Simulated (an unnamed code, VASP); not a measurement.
**Two plane-wave programs on Sn**

```
Sn
1.0
     4.70646    0.00000    0.00000
     0.00000    4.70646    0.00000
     0.00000    0.00000   20.99200
Sn
4
Direct
  0.00000 0.25000 0.38110
  0.50000 0.25000 0.46037
  0.50000 0.75000 0.53963
  0.00000 0.75000 0.61890
```

Alike in both runs: task single point; functional PBE; k mesh 7 × 7 × 1; occupations fermi-dirac, width 0.02 eV; no spin polarisation.

```csv
,VASP,unnamed code
version,VASP 6.6.1,unnamed code
potentials or method,"VASP PAW PBE potentials, release 64 (Sn_d)","PAW with the unnamed code's default frozen-core files, scalar-relativistic"
plane-wave cutoff (eV),400,420
valence electrons in the cell,56,56
```

```csv
,VASP,unnamed code,unnamed code less VASP
rms of the force components (eV/Å),0.096,0.096,+0.0003
```

Atom by atom the forces differ by 0.002 eV/Å (rms over components).

Run times:

- unnamed code: 11 s of wall time on 2 threads of an Arm Neoverse V2, started by `dft run input.yaml --threads 2 --pin off --max-ram 4096MiB --backend cpu --events-out ev --progress --plain --runs-dir out`.

Each run was timed once on a shared host, so it is rough. A run may also have computed things that aren't shown. The unnamed code was a development build.
